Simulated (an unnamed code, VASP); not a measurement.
# CdI2 in VASP and in the unnamed code

INCAR

```
  PREC = Accurate
  ENCUT = 500
  EDIFF = 1E-6
  ISMEAR = 0
  SIGMA = 0.01
  LREAL = False
  LASPH = True
  NELM = 120
  ALGO = Normal
  ISIF = 2
  LWAVE = False
  LCHARG = False
  GGA = PE
  NBANDS = 20
  GGA_COMPAT = False
```

File KPOINTS:

```
regular mesh
0
Gamma
  6 6 4
```

Contents of POSCAR:

```
CdI2
1.0
    4.2440000000      0.0000000000      0.0000000000
   -2.1220000000      3.6754120000      0.0000000000
    0.0000000000      0.0000000000      6.8590000000
Cd I
1 2
Direct
    0.0000000000      0.0000000000      0.0000000000
    0.3333333333      0.6666666667      0.2492000000
    0.6632656874      0.3265313748      0.7508000000
```

Input for the unnamed code:

```yaml
crystal:
  lattice:
    - [4.244, 0.0, 0.0]
    - [-2.122, 3.675412, 0.0]
    - [0.0, 0.0, 6.859]
  atoms:
    - { symbol: Cd, position: [0.0, 0.0, 0.0] }
    - { symbol: I, position: [0.3333333333333333, 0.6666666666666666, 0.2492] }
    - { symbol: I, position: [0.6632656874023012, 0.32653137480460237, 0.7508] }
basis:
  ecutwfc: 550.0
kpoints:
  mp_grid:
    grid: [6, 6, 4]
hamiltonian:
  xc: pbe
scf:
  convergence:
    dr2_threshold: 1.0e-10
  occupations:
    method: fixed
output:
  forces: true
```

Alike in both runs: task single point; functional PBE; k mesh 6 × 6 × 4; no spin polarisation.

|  | VASP | unnamed code |
| --- | --- | --- |
| version | VASP 6.6.1 | unnamed code |
| potentials or method | VASP PAW PBE potentials, release 64 (Cd, I), cutoff 500 eV | plane waves, PAW |
| occupations | gaussian, width 0.01 eV | fixed |
| valence electrons in the cell | 26 | 54 |

The unnamed code gave:

- rms of the force components (eV/Å): 0.059

Task: Which values does VASP return?

Result: rms of the force components (eV/Å): 0.069.

Atom by atom the forces differ by 0.010 eV/Å (rms over components). VASP's potentials hold 26 valence electrons a cell and the unnamed code's 54, so a difference there can come from the potentials and not from the codes.

Spin-orbit coupling is off throughout.
